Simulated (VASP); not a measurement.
Runs of VASP 6.6.1 on Dy. The structure is that of space group Fd-3m (No. 227), or close to it. The cells are those of the table. 

```tsv
task	cell	k mesh for the DOS	occupations for the DOS	gap on the mesh (eV)	pressure (GPa)	moment (μB)
electric field gradients	a = 4.553 Å, angles 60.0°, 2 atoms	-	-	none	0.2	9.05
single point	a = 4.476 Å, angles 60.0°, 2 atoms	-	-	none	0.2	(a)
density of states	a = 4.553 Å, angles 60.0°, 2 atoms	14 × 14 × 14	tetrahedron	-	-	9.05
single point	a = 4.515 Å, angles 60.0°, 2 atoms	-	-	none	-0.3	8.92
```

Alike in all rows: level PBE; potentials or basis VASP PAW PBE potentials, release 64 (Dy); spin collinear, ferromagnetic start; k mesh 9 × 9 × 9; cutoff (eV) 520; smearing fermi-dirac 0.05 eV.

Estimate the missing entries.

(a) 8.83.

Caveats: the magnetic or orbital state may not be the lowest; spin-orbit coupling is left out, which moves the levels of the heavy elements; tetrahedron occupations give inexact forces and stress in metals (some runs).

A k mesh can miss the band edges, and the runs leave out spin-orbit coupling on Dy.

A gap of «none» marks levels without a gap at the run's occupations.

Run times: 4 timed runs behind this (inputs of 2 atoms) took 2.9 to 7.3 min of wall time each, on one MPI rank of Intel Xeon 6975P-C (Granite Rapids). Launch command: `mpirun -np 1 vasp_std > vasp.out`. The hosts were shared, so the times are rough.
